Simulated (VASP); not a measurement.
Wanted: the native input for a VASP 6.6.1 run.

```
Task                   : single point
Functional             : PBE
Potentials or basis    : VASP PAW PBE potentials, release 64 (La, Ta_pv, O)
Cutoff                 : 520 eV
k mesh                 : 4 × 4 × 2
Occupations            : gaussian, width 0.1 eV
Spin                   : no spin polarisation
Dipole correction      : no
Further INCAR settings : ALGO = Normal; EDIFF = 1e-06; NBANDS = 40
```

The structure of La4TaO lies in POSCAR:

```
La4TaO
1.0
    2.6473965900     -3.3027015700      0.0000000000
    2.6473965900      3.3027015700      0.0000000000
    0.0000000000      0.0000000000     10.3223095800
La Ta O
4 1 1
Direct
    0.5000000000      0.5000000000      0.2973068500
    0.5000000000      0.5000000000      0.7026931500
    0.7860064100      0.2139935900      0.5000000000
    0.2139935900      0.7860064100      0.5000000000
    0.5000000000      0.5000000000      0.0000000000
    0.0000000000      0.0000000000      0.0000000000
```

The cell was generated, and may not be a known phase.

These files were run (other wordings do the same):

INCAR

```
SYSTEM = La4TaO
ALGO     = Normal         ! electronic algorithm
EDIFF    = 1E-6           ! SCF threshold, eV
ENCUT    = 520            ! plane-wave cutoff, eV
GGA      = PE             ! functional
ISIF     = 2              ! what is computed and relaxed
ISMEAR   = 0              ! smearing method
LASPH    = .True.         ! aspherical terms in the spheres
LCHARG   = .False.        ! write CHGCAR
LREAL    = .False.        ! projectors in reciprocal space
LWAVE    = .False.        ! write WAVECAR
NBANDS   = 40             ! bands
NELM     = 100            ! most SCF steps
PREC     = Accurate       ! precision mode
SIGMA    = 0.1            ! smearing width, eV
```

KPOINTS

```
k-points
0
Gamma
  4 4 2
  0 0 0
```

Potentials or basis: VASP PAW PBE potentials, release 64 (La, Ta_pv, O).

Run with:

```sh
$ cat potpaw_PBE.64/La/POTCAR potpaw_PBE.64/Ta_pv/POTCAR potpaw_PBE.64/O/POTCAR > POTCAR
$ mpirun -np 1 vasp_std > vasp.out
```

Results of the run:

- Pressure: 3.4 GPa
- Largest force: 3.218 eV/Å
- Band gap on the k mesh: zero (an odd number of electrons rules out a gap without spin polarisation)

Caveat: the k points lie up to 0.38 Å⁻¹ apart, too coarse for converged energies and pressures of a metal; spin-orbit coupling is left out, which moves the levels of the heavy elements; forces of over 1 eV/Å act on the atoms, so gaps and moduli don't describe the material at rest.

Run time: 5.5 min on 1 thread of Intel(R) Xeon(R) Platinum 8375C CPU @ 2.90GHz (Ice Lake), with other jobs on the host, peak memory 0.33 GiB.
